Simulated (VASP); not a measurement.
# LiZn36O36 (a cell with a defect) in VASP: single point with PBE

Aim: the single point of LiZn36O36 (a cell with a defect) with PBE.

Program: VASP 6.6.1. These are calculated values, not measurements. Logs are shortened: lines on timing, memory, paths and dates and some standing lists are left out, and cuts for length are marked.

### Step 1. The cell of the first run

The cell holds a defect, 73 atoms: a = 9.840 Å, b = 9.840 Å, c = 10.588 Å, α = 90.00°, β = 90.00°, γ = 120.00°.

### Step 2. Single point, PBE

Contents of INCAR:

```
PREC     = Accurate       # precision mode
ENCUT    = 650            # plane-wave cutoff, eV
EDIFF    = 1E-6           # SCF threshold, eV
ISMEAR   = -1             # smearing method
SIGMA    = 0.01           # smearing width, eV
LREAL    = Auto         
LASPH    = True           # aspherical terms in the spheres
NELM     = 120            # most SCF steps
ALGO     = Normal         # electronic algorithm
ISIF     = 2              # what is computed and relaxed
LWAVE    = False          # write WAVECAR
LCHARG   = True           # write CHGCAR
GGA      = PE             # functional
LELF     = True           # ELF
LVHAR    = True         
NBANDS   = 368            # bands
NELECT   = 650.0        
GGA_COMPAT= False
```

Contents of KPOINTS:

```
Automatic mesh
0
Gamma
  1 1 1
```

Contents of POSCAR:

```
LiZn36O36
1.0
    9.8397449265     -0.0000000029      0.0000000000
   -4.9198724607      8.5214690745      0.0000000000
    0.0000000000      0.0000000000     10.5880969800
Zn O Li
36 36 1
Direct
    0.2224186855      0.1112957857      0.2511081796
    0.1121126475      0.2216014883      0.0005032441
    0.2220230030      0.1116952186      0.7505642852
    0.1113369042      0.2223744636      0.4968751175
    0.2259060911      0.4461778421      0.2479493825
    0.1121119905      0.5569660979      0.0005031099
    0.2196157039      0.4430365994      0.7457653392
    0.1113379549      0.5554156818      0.4968747646
    0.2224199509      0.7775731313      0.2511075695
    0.1113445669      0.8888987957     -0.0005024228
    0.2220240203      0.7767848535      0.7505633807
    0.1140078972      0.8902302235      0.5038657914
    0.5561433914      0.1112977264      0.2511073581
    0.4448204373      0.2223765666     -0.0005023599
    0.5569354664      0.1116966689      0.7505644438
    0.4434908909      0.2197149045      0.5038661959
    0.5491517148      0.4310376744      0.2598580590
    0.4321483371      0.5493041015     -0.0096548536
    0.5557485011      0.4442405501      0.7510215999
    0.4435616287      0.5550080797      0.5033552067
    0.5491511323      0.7845650118      0.2598563456
    0.4448207121      0.8888980507     -0.0005023216
    0.5557510187      0.7779694400      0.7510189682
    0.4434907599      0.8902309858      0.5038634407
    0.8875316945      0.1078011869      0.2479495124
    0.7767542370      0.2216058926      0.0005028107
    0.8906808847      0.1141016409      0.7457687681
    0.7783036510      0.2223792140      0.4968750701
    0.8875313586      0.4461842399      0.2479485222
    0.7844078700      0.5493062087     -0.0096549321
    0.8906812600      0.4430383388      0.7457689006
    0.7787095950      0.5550107173      0.5033596294
    0.9026779706      0.7845628036      0.2598554890
    0.7844097420      0.9015609771     -0.0096491174
    0.8894792193      0.7779704344      0.7510242416
    0.7787088359      0.8901510879      0.5033568296
    0.2229724303      0.1107485174      0.4395522033
    0.1113266948      0.2223808593      0.1892736820
    0.2224839628      0.1112341989      0.9398033053
    0.1117997481      0.2219165827      0.6860531830
    0.2243924360      0.4454228530      0.4365733309
    0.1113273626      0.5553963431      0.1892727714
    0.2162543375      0.4413550236      0.9358718488
    0.1117987087      0.5563402509      0.6860528910
    0.2229728776      0.7786763221      0.4395514164
    0.1140160845      0.8902327402      0.1887922284
    0.2224857707      0.7777047464      0.9398031159
    0.1113724532      0.8889148577      0.6920454325
    0.5550422018      0.1107488937      0.4395515243
    0.4434831976      0.2197003975      0.1887923871
    0.5560141592      0.1112341386      0.9398035376
    0.4448045475      0.2223461478      0.6920457557
    0.5554427489      0.4436224190      0.4443201043
    0.4550835168      0.5607684172      0.1858916412
    0.5574895849      0.4477254802      0.9424493691
    0.4444367245      0.5554480722      0.6921204205
    0.5554422015      0.7782745861      0.4443188137
    0.4434836486      0.8902348070      0.1887925140
    0.5574928041      0.7762228106      0.9424457202
    0.4448043869      0.8889172711      0.6920430259
    0.8882894892      0.1093178588      0.4365716977
    0.7783217533      0.2223869435      0.1892733181
    0.8923582205      0.1174540261      0.9358749161
    0.7773813200      0.2219208246      0.6860533899
    0.8882909872      0.4454254020      0.4365713792
    0.7729448750      0.5607674133      0.1858968665
    0.8923564970      0.4413611736      0.9358754991
    0.7782691923      0.5554495259      0.6921236265
    0.8901005186      0.7782760012      0.4443192542
    0.7729437838      0.8786256340      0.1858943482
    0.8859975733      0.7762271559      0.9424493056
    0.7782708877      0.8892812195      0.6921209043
    0.6669901646      0.6667193896      0.1255656352
```

Potentials or basis: VASP PAW PBE potentials, release 64 (Zn, O, Li_sv).

Command:

```sh
> cat potpaw_PBE.64/Zn/POTCAR potpaw_PBE.64/O/POTCAR potpaw_PBE.64/Li_sv/POTCAR > POTCAR
> mpirun -np 1 vasp_gam > vasp.out
```

OUTCAR:

```text
PREC = Accurate
   ENCUT = 650
   EDIFF = 1E-6
   ISMEAR = -1
   LREAL = Auto
   LASPH = True
   NELM = 120
   ISIF = 2
   GGA = PE
   NELECT = 650.0

 ion  position               nearest neighbor table
   1  0.222  0.111  0.251-  37 2.00  46 2.00  50 2.00  38 2.00
   2  0.112  0.222  0.001-  39 1.99  63 1.99  43 1.99  38 2.00
   3  0.222  0.112  0.751-  48 2.00  52 2.00  40 2.00  39 2.00
   4  0.111  0.222  0.497-  37 2.00  40 2.00  61 2.01  41 2.01
   5  0.226  0.446  0.248-  41 2.00  38 2.01  42 2.01  54 2.06
   6  0.112  0.557  0.001-  47 1.99  43 1.99  67 1.99  42 2.00
[... 8 lines left out ...]
  15  0.557  0.112  0.751-  52 2.00  60 2.00  64 2.00  51 2.00
  16  0.443  0.220  0.504-  52 1.99  49 2.00  37 2.00  53 2.01
  17  0.549  0.431  0.260-  50 1.95  53 1.96  66 2.07  54 2.07  73 2.46
[... 40 lines left out ...]
  58  0.443  0.890  0.189-  21 1.95  13 2.00   9 2.00  22 2.00
  59  0.557  0.776  0.942-  34 2.00  18 2.00  22 2.01  23 2.03
  60  0.445  0.889  0.692-  23 1.99  24 1.99  15 2.00  11 2.00
  61  0.888  0.109  0.437-  36 2.00  25 2.00  28 2.01   4 2.01
  62  0.778  0.222  0.189-  26 2.00  13 2.00  25 2.01  29 2.01
  63  0.892  0.117  0.936-  34 1.93   2 1.99  26 1.99  27 2.01
  64  0.777  0.222  0.686-  31 1.99  27 1.99  15 2.00  28 2.00
  65  0.888  0.445  0.437-  32 2.00  29 2.00  28 2.01   8 2.01
  66  0.773  0.561  0.186-  73 1.92  29 2.06  17 2.07  33 2.07  30 2.08
  67  0.892  0.441  0.936-  30 1.93  26 1.99   6 1.99  31 2.01
  68  0.778  0.555  0.692-  19 2.00  35 2.00  31 2.00  32 2.00
  69  0.890  0.778  0.444-  33 1.96  32 2.00  36 2.00  12 2.01
  70  0.773  0.879  0.186-  73 1.92  25 2.06  21 2.07  33 2.07  34 2.08
  71  0.886  0.776  0.942-  30 2.00  34 2.00  10 2.01  35 2.03
  72  0.778  0.889  0.692-  23 2.00  35 2.00  27 2.00  36 2.00
  73  0.667  0.667  0.126-  54 1.92  70 1.92  66 1.92  30 2.46  34 2.46  18 2.46  17 2.46  21 2.46
                            33 2.46

  LATTYP: Found a hexagonal cell.
 ALAT       =     9.8397449265
 C/A-ratio  =     1.0760540094

  Lattice vectors:

 A1 = (   9.8397449265,  -0.0000000029,   0.0000000000)
 A2 = (  -4.9198724607,   8.5214690745,   0.0000000000)
 A3 = (   0.0000000000,   0.0000000000,  10.5880969800)

Analysis of symmetry for initial positions (statically):
=====================================================================
 Subroutine PRICEL returns:
 Original cell was already a primitive cell.

 Routine SETGRP: Setting up the symmetry group for a
 hexagonal supercell.

 Subroutine GETGRP returns: Found  1 space group operations
 (whereof  1 operations were pure point group operations)
 out of a pool of 24 trial point group operations.

The static configuration has the point symmetry C_1 .

Analysis of symmetry for dynamics (positions and initial velocities):
=====================================================================
 Subroutine PRICEL returns:
 Original cell was already a primitive cell.

 Routine SETGRP: Setting up the symmetry group for a
 hexagonal supercell.

 Subroutine GETGRP returns: Found  1 space group operations
 (whereof  1 operations were pure point group operations)
 out of a pool of 24 trial point group operations.

The dynamic configuration has the point symmetry C_1 .

 Subroutine INISYM returns: Found  1 space group operations
 (whereof  1 operations are pure point group operations),
 and found     1 'primitive' translations

----------------------------------------------------------------------------------------

                                     Primitive cell

  volume of cell :     887.8022

  direct lattice vectors                    reciprocal lattice vectors
[... 177 lines left out ...]
     0.000000000  0.000000000  0.000000000

 Subroutine IBZKPT returns following result:
 ===========================================

 Found      1 irreducible k-points:

 Following reciprocal coordinates:
            Coordinates               Weight
  0.000000  0.000000  0.000000      1.000000
   k-points           NKPTS =      1   k-points in BZ     NKDIM =      1   number of bands    NBANDS=    368
   number of dos      NEDOS =    301   number of ions     NIONS =     73
   total plane-waves  NPLWV = 635040
   dimension x,y,z NGX =    84 NGY =   84 NGZ =   90
   dimension x,y,z NGXF=   168 NGYF=  168 NGZF=  180
   ions per type =              36  36   1
   NGX,Y,Z   is equivalent  to a cutoff of  14.19, 14.19, 14.13 a.u.
   NGXF,Y,Z  is equivalent  to a cutoff of  28.38, 28.38, 28.26 a.u.
 SYSTEM =  unknown system
   PREC   = accura    normal or accurate (medium, high low for compatibility)
   ISTART =      0    job   : 0-new  1-cont  2-samecut
   ICHARG =      2    charge: 1-file 2-atom 10-const
   ISPIN  =      1    spin polarized calculation?
   LNONCOLLINEAR =      F non collinear calculations
   LSORBIT =      F    spin-orbit coupling
   LASPH  =      T    aspherical Exc in radial PAW
   ENCUT  =  650.0 eV  47.77 Ry    6.91 a.u.  20.45 20.45 22.01*2*pi/ulx,y,z
   NELM   =    120;   NELMIN=  2; NELMDL= -5     # of ELM steps
   EDIFF  = 0.1E-05   stopping-criterion for ELM
   LREAL  =      T    real-space projection
   EDIFFG = 0.1E-04   stopping-criterion for IOM
   NSW    =      0    number of steps for IOM
   IBRION =     -1    ionic relax: 0-MD 1-quasi-New 2-CG
   NFREE  =      0    steps in history (QN), initial steepest desc. (CG)
   ISIF   =      2    stress and relaxation
   ISYM   =      2    0-nonsym 1-usesym 2-fastsym
   POTIM  = 0.5000    time-step for ionic-motion
   TEBEG  =    0.0;   TEEND  =   0.0 temperature during run
   PSTRESS=    0.0 pullay stress
   NELECT =     650.0000    total number of electrons
   NUPDOWN=      -1.0000    fix difference up-down
   EMIN   =  10.00;   EMAX   =-10.00  energy-range for DOS
   EFERMI =   0.00;   METHOD = LEGACY
   ISMEAR =    -1;   SIGMA  =   0.01  broadening in eV -4-tet -1-fermi 0-gaus
   EFERMI_NEDOS =   21; number of points for ismear=-14 and -15
   IALGO  =     38    algorithm
   IMIX   =      4    mixing-type and parameters
     AMIX     =   0.40;   BMIX     =  1.00
     AMIX_MAG =   1.60;   BMIX_MAG =  1.00
  volume/ion in A,a.u.               =      12.16        82.07
  Fermi-wavevector in a.u.,A,eV,Ry     =   1.475505  2.788299 29.621428  2.177114
  Thomas-Fermi vector in A             =   2.590146
   LORBIT       =      0    0 simple, 1 ext, 2 COOP (PROOUT), +10 PAW based schemes
   GGA     = PE    functional components
   LHFCALC =     F    Hartree Fock is set to
   AEXX    =    0.0000 exact exchange contribution
   IVDW    =     0    specifies the selected vdW correction
   LEPSILON=     F    determine dielectric tensor
   LRPA    =     F    only Hartree local field effects (RPA)
 non-spin polarized calculation
  energy-cutoff  :      650.00
  volume of cell :      887.80
 maximum number of plane-waves:     16700
 NGX is ok and might be reduce to    84
   NGX = 41   NGY = 41   NGZ = 45

 number of electron     650.0000072 magnetization

 Free energy of the ion-electron system (eV)
  ---------------------------------------------------
  ext. energy  EPLUGINS =         0.00000000
  ---------------------------------------------------
  free energy    TOTEN  =      -324.32089395 eV

  energy without entropy =     -324.32089395  energy(sigma->0) =     -324.32089395

 E-fermi :   1.3313     XC(G=0): -10.7278

 val. band max:        1.0094170344   @ k =   0.0000   0.0000   0.0000
 cond. band min:       1.7099602455   @ k =   0.0000   0.0000   0.0000
 fundamental gap:      0.7005432111
 Fermi energy:         1.3313405439

 k-point     1 :       0.0000    0.0000    0.0000
  band No.  band energies     occupation
      1     -43.4489      2.00000
      2     -16.8284      2.00000
      3     -16.5352      2.00000
      4     -16.4853      2.00000
      5     -16.4158      2.00000
      6     -16.4158      2.00000
[... 329 lines left out ...]
    336       5.9951      0.00000
    337       5.9951      0.00000
 [bands above 337 left out]

------------------------ aborting loop because EDIFF is reached ----------------------------------------

  FORCE on cell =-STRESS in cart. coord.  units (eV):
  Direction    XX          YY          ZZ          XY          YZ          ZX
  --------------------------------------------------------------------------------------
  -------------------------------------------------------------------------------------
  Total        2.6639451      2.6705291     -2.0714082     -0.0032835      0.0004811      0.0031778
  in kB        4.8075036      4.8193855     -3.7381786     -0.0059255      0.0008682      0.0057348
  external PRESSURE =       1.9629035 kB  Pullay stress =       0.0000000 kB

 VOLUME and BASIS-vectors are now :
 -----------------------------------------------------------------------------
  energy-cutoff  :      650.00
  volume of cell :      887.80
      direct lattice vectors                 reciprocal lattice vectors
     9.839744926 -0.000000003  0.000000000     0.101628651  0.058675329  0.000000000
    -4.919872461  8.521469075  0.000000000     0.000000000  0.117350658  0.000000000
     0.000000000  0.000000000 10.588096980     0.000000000  0.000000000  0.094445678

 POSITION                                       TOTAL-FORCE (eV/Angst)
 -----------------------------------------------------------------------------------
      1.64098      0.94840      2.65876        -0.002589      0.000642     -0.002640
      0.01291      1.88837      0.00533        -0.000194      0.000308      0.001610
      1.63512      0.95181      7.94705        -0.000585      0.000310     -0.001486
      0.00147      1.89496      5.26096        -0.003065      0.001655     -0.002826
      0.02772      3.80209      2.62531         0.010719      0.005880     -0.007386
     -1.63705      4.74617      0.00533         0.000658     -0.000452      0.001618
[... 65 lines left out ...]
      3.28284      7.57798      7.32824         0.001293     -0.000721      0.003966
      3.28284      5.68143      1.32950        -0.001203     -0.000939     -0.026792
 -----------------------------------------------------------------------------------
    total drift:                               -0.005249     -0.002280     -0.008583

  FREE ENERGIE OF THE ION-ELECTRON SYSTEM (eV)
  ---------------------------------------------------
  free  energy   TOTEN  =      -324.3208939450 eV

  energy  without entropy=     -324.3208939450  energy(sigma->0) =     -324.32089395
```

It took 47 min on 1 thread of AMD EPYC 7R13, shared host; peak memory 1.3 GiB.

Results:

```yaml
Free_energy: -324.3209 eV
Largest_force: 0.027 eV/Å
```

Forces on the atoms (eV/Å):
```
Zn  -0.003  0.001 -0.003
Zn   0.000  0.000  0.002
Zn  -0.001  0.000 -0.001
Zn  -0.003  0.002 -0.003
Zn   0.011  0.006 -0.007
Zn   0.001  0.000  0.002
Zn   0.001  0.000  0.001
Zn  -0.001 -0.003 -0.003
Zn  -0.001 -0.002 -0.003
Zn  -0.001 -0.001  0.000
Zn   0.000 -0.001 -0.001
Zn   0.001  0.001 -0.001
Zn   0.001  0.001 -0.002
Zn   0.001  0.002  0.000
Zn   0.001  0.000 -0.001
Zn  -0.001  0.000 -0.001
Zn   0.000  0.012 -0.004
Zn   0.014  0.008  0.010
Zn  -0.001  0.001  0.001
Zn   0.001  0.001  0.000
Zn   0.010 -0.006 -0.004
Zn   0.002 -0.001  0.000
Zn   0.000 -0.001  0.002
Zn   0.000 -0.001 -0.001
Zn   0.001 -0.012 -0.007
Zn   0.001  0.000  0.001
Zn   0.000  0.000  0.001
Zn   0.002  0.002 -0.003
Zn  -0.010  0.006 -0.007
Zn  -0.013  0.007  0.011
Zn  -0.001  0.000  0.001
Zn  -0.001  0.001  0.000
Zn  -0.010 -0.005 -0.004
Zn   0.000 -0.015  0.010
Zn  -0.001  0.000  0.001
Zn   0.000 -0.001  0.000
O    0.001 -0.001  0.001
O    0.002  0.000  0.001
O    0.002 -0.001  0.000
O    0.005 -0.002 -0.002
O    0.000  0.000  0.003
O    0.001  0.001  0.001
O   -0.020 -0.011 -0.013
O    0.000  0.005 -0.001
O   -0.001  0.002  0.001
O    0.007  0.004 -0.011
O    0.001  0.001  0.000
O    0.000  0.001  0.004
O   -0.002 -0.001  0.001
O    0.000 -0.009 -0.011
O   -0.001 -0.001  0.000
O    0.000  0.000  0.004
O    0.000  0.003  0.014
O   -0.001 -0.001  0.004
O    0.000  0.003  0.007
O    0.001  0.000  0.004
O    0.003 -0.002  0.013
O   -0.008  0.004 -0.011
O    0.002 -0.001  0.007
O    0.000  0.001  0.004
O    0.000  0.001  0.003
O   -0.002 -0.001  0.002
O    0.000  0.023 -0.012
O   -0.004 -0.003  0.000
O    0.000  0.000  0.002
O    0.003 -0.002  0.004
O    0.020 -0.012 -0.012
O    0.000  0.001  0.004
O   -0.003 -0.002  0.015
O    0.000  0.003  0.004
O   -0.003 -0.001  0.006
O    0.001 -0.001  0.004
Li  -0.001 -0.001 -0.027
```

Caveat: the k points lie up to 0.74 Å⁻¹ apart; the cell carries a net charge on a neutralising background, which shifts energy and pressure; the cell is charged against a uniform background, so pressure and absolute levels hang on convention.
